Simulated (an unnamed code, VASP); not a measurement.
# One calculation of CuI, two programs

```
CELL_PARAMETERS angstrom
3.50375 -3.59315 0.00000
3.50375 3.59315 0.00000
0.00000 0.00000 4.32201
ATOMIC_POSITIONS crystal
Cu 0.41680 0.58320 0.75000
Cu 0.58320 0.41680 0.25000
I 0.77795 0.22205 0.75000
I 0.22205 0.77795 0.25000
```

Alike in both runs: task single point; functional HSE06; k mesh 2 × 2 × 4; no spin polarisation.

|  | VASP | unnamed code |
| --- | --- | --- |
| version | VASP 6.6.1 | unnamed code |
| potentials or method | VASP PAW PBE potentials, release 64 (Cu, I) | plane waves, PAW |
| plane-wave cutoff (eV) | 520 | 420 |
| occupations | gaussian, width 0.01 eV | fixed |
| valence electrons in the cell | 36 | 72 |

The unnamed code gave:

| Quantity | Value |
| --- | --- |
| gap on the k mesh at the Fermi level (eV) | 2.22 |
| pressure (GPa) | 2.3 |
| traceless stress, the component that is largest in VASP (GPa) | 0.57 |
| rms of the force components (eV/Å) | 0.080 |

Question: Which values does VASP return?

Answer: gap on the k mesh at the Fermi level (eV): 2.18; pressure (GPa): 2.1; traceless stress, the component that is largest in VASP (GPa): 0.64; rms of the force components (eV/Å): 0.082.

Atom by atom the forces differ by 0.002 eV/Å (rms over components). VASP's potentials hold 36 valence electrons a cell and the unnamed code's 72, so a difference there can come from the potentials and not from the codes. The unnamed code's warnings: stress exchange threshold loose, stress scf threshold loose.

The k mesh is coarse, so the values compare programs but aren't converged. Spin-orbit coupling is off throughout.

Cost of the runs:

- unnamed code: 15 s of wall time on 4 threads of an Arm Neoverse V1, started by `dft run input.yaml --threads 4 --pin off --max-ram 4608MiB --backend cpu --events-out ev --progress --plain --runs-dir out`.

Each run was timed once on a shared host, so it is rough. A time includes anything else that the run computed. The unnamed code was a development build. These times show the scale of the cost.
